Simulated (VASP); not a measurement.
Input of a VASP 6.6.1 run:

File INCAR:

```
SYSTEM = VO2
PREC = Accurate ; ENCUT = 600
EDIFF = 1E-6 ; ISMEAR = -1
SIGMA = 0.05 ; LREAL = .False.
LASPH = .True. ; NELM = 200
ALGO = Normal ; ISIF = 2
LWAVE = .False. ; LCHARG = .False.
ISPIN = 2 ; MAGMOM = 2 2 0 0 0 0
LORBIT = 11 ; LMAXMIX = 4
GGA = PS ; IVDW = 12
NBANDS = 38 ; GGA_COMPAT = .False.
```

Contents of KPOINTS:

```
Automatic mesh
0
Gamma
  6 6 9
  0 0 0
```

POSCAR

```
VO2
1.0
    4.5156695815      0.0000000000      0.0000000000
    0.0000000000      4.5156695815      0.0000000000
    0.0000000000      0.0000000000      2.7893488849
V O
2 4
Direct
    0.5000000000      0.5000000000      0.5000000000
    0.0000000000      0.0000000000      0.0000000000
    0.2015175164      0.7984824836      0.5000000000
    0.7984824836      0.2015175164      0.5000000000
    0.7015175164      0.7015175164      0.0000000000
    0.2984824836      0.2984824836      0.0000000000
```

Potentials or basis: VASP PAW PBE potentials, release 64 (V_sv, O).

Run with:

```console
$ cat potpaw_PBE.64/V_sv/POTCAR potpaw_PBE.64/O/POTCAR > POTCAR
$ mpirun -np 1 vasp_std > vasp.out
```

(1) Predict the dispersion energy per atom.

(2) Predict the largest force.

(3) Estimate the net moment.

Answers

(1) -0.209 eV.

(2) 0.024 eV/Å.

(3) 1.95 μB per cell.

Caveat: the PAW data sets were made with another functional, which shifts forces and pressure a little.

Cost: the PBEsol+D3(BJ) single point behind this (6 atoms in its input) took 6 min of wall time on one MPI rank of virtual AMD Turin. The host was shared, so the time is rough.
